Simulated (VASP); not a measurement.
# Ag5PS3Cl2 (a cell with a defect) in VASP: further runs, part 2 of 2

VASP 6.6.1.

### Step 3. Single point, PBE

File INCAR:

```
PREC     = Accurate       # precision mode
ENCUT    = 400            # plane-wave cutoff, eV
EDIFF    = 1E-6           # SCF threshold, eV
ISMEAR   = 0              # smearing method
SIGMA    = 0.01           # smearing width, eV
LREAL    = False          # projectors in reciprocal space
LASPH    = True           # aspherical terms in the spheres
NELM     = 120            # most SCF steps
ALGO     = Normal         # electronic algorithm
ISIF     = 2              # what is computed and relaxed
LWAVE    = False          # write WAVECAR
LCHARG   = False          # write CHGCAR
GGA      = PE             # functional
NBANDS   = 57             # bands
GGA_COMPAT= False
```

File KPOINTS:

```
Automatic mesh
0
Gamma
  3 3 3
```

File POSCAR:

```
Ag5PS3Cl2
1.0
   -7.5616300000     -0.0720230000      0.0149370000
   -0.0126170000     -0.0012130000      6.3652760000
    0.0478520000      5.6614480000      3.1815580000
Cl Ag S P
2 5 3 1
Direct
    0.4900380000      0.3081140000      0.6102790000
    0.4771710000      0.9573580000      0.3529040000
    0.7773190000      0.6839660000      0.4000200000
    0.2207740000      0.0554070000      0.6260800000
    0.2120360000      0.7083280000      0.3799990000
    0.7918370000      0.0773410000      0.6043900000
    0.5198820000      0.3732330000      0.0144070000
    0.9892140000      0.1178540000      0.2996330000
    0.8162060000      0.6682570000      0.9654800000
    0.2345940000      0.6394120000      0.0268950000
    0.9955830000      0.4512220000      0.0097270000
```

Potentials or basis: VASP PAW PBE potentials, release 64 (Cl, Ag, S, P).

Run with:

```bash
> cat potpaw_PBE.64/Cl/POTCAR potpaw_PBE.64/Ag/POTCAR potpaw_PBE.64/S/POTCAR potpaw_PBE.64/P/POTCAR > POTCAR
> mpirun -np 1 vasp_std > vasp.out
```

OUTCAR:

```text
PREC = Accurate
   ENCUT = 400
   EDIFF = 1E-6
   ISMEAR = 0
   LREAL = False
   LASPH = True
   NELM = 120
   ISIF = 2
   GGA = PE

 ion  position               nearest neighbor table
   1  0.490  0.308  0.610-   4 2.57   6 2.72   7 2.86   3 3.04   5 3.05
   2  0.477  0.957  0.353-   7 2.50   5 2.52   3 2.77   4 2.91
   3  0.777  0.684  0.400-   2 2.77   9 2.89   8 2.99   1 3.04   5 3.29   6 3.36   6 3.41
   4  0.221  0.055  0.626-   1 2.57   8 2.60  10 2.65   2 2.91   6 3.24   5 3.30
   5  0.212  0.708  0.380-   2 2.52  10 2.54   8 2.92   1 3.05   3 3.29   4 3.30
   6  0.792  0.077  0.604-   8 2.41   9 2.51   1 2.72   4 3.24   3 3.36   3 3.41
   7  0.520  0.373  0.014-   2 2.50  10 2.76   9 2.85   1 2.86
   8  0.989  0.118  0.300-  11 2.03   6 2.41   4 2.60   5 2.92   3 2.99
   9  0.816  0.668  0.965-  11 1.85   6 2.51   7 2.85   3 2.89
  10  0.235  0.639  0.027-  11 2.20   5 2.54   4 2.65   7 2.76
  11  0.996  0.451  0.010-   9 1.85   8 2.03  10 2.20

  LATTYP: Found a triclinic cell.
 ALAT       =     6.4965718963
 B/A-ratio  =     0.9797919151
[... 204 lines left out ...]
      3     -11.6074      2.00000
      4     -10.2308      2.00000
      5      -9.2765      2.00000
      6      -5.5821      2.00000
[... 829 lines left out ...]
     56       8.7970      0.00000
     57       8.9583      0.00000

------------------------ aborting loop because EDIFF is reached ----------------------------------------

  FORCE on cell =-STRESS in cart. coord.  units (eV):
  Direction    XX          YY          ZZ          XY          YZ          ZX
  --------------------------------------------------------------------------------------
  -------------------------------------------------------------------------------------
  Total        2.1612907     -0.4270693      1.7115138     -0.3335447     -1.1833222      4.8108959
  in kB       12.7074478     -2.5109817     10.0629557     -1.9610979     -6.9574194     28.2859727
  external PRESSURE =       6.7531406 kB  Pullay stress =       0.0000000 kB

 VOLUME and BASIS-vectors are now :
 -----------------------------------------------------------------------------
  energy-cutoff  :      400.00
  volume of cell :      272.50
      direct lattice vectors                 reciprocal lattice vectors
    -7.561630000 -0.072023000  0.014937000    -0.132259186  0.001265078 -0.000261918
    -0.012617000 -0.001213000  6.365276000     0.001151234 -0.088288217  0.157087836
     0.047852000  5.661448000  3.181558000    -0.001682309  0.176630435  0.000030325

 POSITION                                       TOTAL-FORCE (eV/Angst)
 -----------------------------------------------------------------------------------
     -3.68017      3.41940      3.91019        -0.515765      0.471373      0.299239
     -3.60338      1.96242      7.22376        -0.629849      0.088294     -0.242377
     -5.86729      2.20788      5.63793        -0.063916     -0.367706     -0.193873
     -1.64015      3.52855      2.34789         0.229075      0.200121     -0.264649
     -1.59409      2.13521      5.72086         0.410774     -0.202196     -0.273954
     -5.95963      3.36460      2.42703         0.355931     -0.015835      0.401320
     -3.93518      0.04367      2.42933         0.126720     -0.303800      0.542623
     -7.46722      1.62497      1.71825        -0.113646      1.080802     -0.299816
     -6.13408      5.40642      7.33756         5.037035      0.752584      3.410464
     -1.78069      0.13459      4.15911         0.250528      0.058489     -0.461774
     -7.53346     -0.01718      2.91797        -5.086887     -1.762126     -2.917203
 -----------------------------------------------------------------------------------
    total drift:                               -0.000812     -0.000232      0.000135

  FREE ENERGIE OF THE ION-ELECTRON SYSTEM (eV)
  ---------------------------------------------------
  free  energy   TOTEN  =       -35.5543922694 eV

  energy  without entropy=      -35.5543922694  energy(sigma->0) =      -35.55439227
```

OSZICAR:

```text
N       E                     dE             d eps       ncg     rms          rms(c)
DAV:   1     0.520568828737E+03    0.52057E+03   -0.37192E+04  1596   0.118E+03
DAV:   2     0.438858519962E+00   -0.52013E+03   -0.50095E+03  1820   0.269E+02
DAV:   3    -0.366497797352E+02   -0.37089E+02   -0.36565E+02  1856   0.694E+01
DAV:   4    -0.374968410593E+02   -0.84706E+00   -0.84384E+00  1840   0.117E+01
DAV:   5    -0.375193236400E+02   -0.22483E-01   -0.22471E-01  1927   0.190E+00    0.210E+01
DAV:   6    -0.355666784642E+02    0.19526E+01   -0.54835E+00  1835   0.165E+01    0.137E+01
DAV:   7    -0.355806858042E+02   -0.14007E-01   -0.21904E+00  1808   0.604E+00    0.537E+00
DAV:   8    -0.355556806720E+02    0.25005E-01   -0.10486E-01  1783   0.228E+00    0.147E+00
DAV:   9    -0.355536517303E+02    0.20289E-02   -0.28711E-02  1832   0.787E-01    0.511E-01
DAV:  10    -0.355540908382E+02   -0.43911E-03   -0.16448E-03  1888   0.226E-01    0.227E-01
DAV:  11    -0.355543046148E+02   -0.21378E-03   -0.24042E-04  1816   0.693E-02    0.739E-02
DAV:  12    -0.355543776933E+02   -0.73078E-04   -0.73999E-05  1712   0.389E-02    0.194E-02
DAV:  13    -0.355543867538E+02   -0.90605E-05   -0.82677E-06  1880   0.126E-02    0.879E-03
DAV:  14    -0.355543915699E+02   -0.48160E-05   -0.41436E-06  1624   0.841E-03    0.280E-03
DAV:  15    -0.355543922694E+02   -0.69956E-06   -0.50024E-07  1272   0.317E-03
   1 F= -.35554392E+02 E0= -.35554392E+02  d E =-.780998E-14
```

Run time: 3.4 min. Hardware: 1 thread of Intel Xeon 8481C, shared host; peak memory 0.35 GiB.

Results:

* Free energy: -35.5544 eV
* Pressure: 0.7 GPa
* Largest force: 6.129 eV/Å
* Band gap on the k mesh: 1.04 eV

Forces on the atoms (eV/Å):
```
Cl  -0.516  0.471  0.299
Cl  -0.630  0.088 -0.242
Ag  -0.064 -0.368 -0.194
Ag   0.229  0.200 -0.265
Ag   0.411 -0.202 -0.274
Ag   0.356 -0.016  0.401
Ag   0.127 -0.304  0.543
S   -0.114  1.081 -0.300
S    5.037  0.753  3.410
S    0.251  0.058 -0.462
P   -5.087 -1.762 -2.917
```

Levels at points of the mesh, in eV from the valence-band top:
| k point | band 44 | band 45 | band 46 | band 47 | band 48 | band 49 |
| --- | --- | --- | --- | --- | --- | --- |
| (0.00, 0.00, 0.00) | -1.04 | -0.85 | -0.60 | 1.37 | 2.47 | 2.65 |
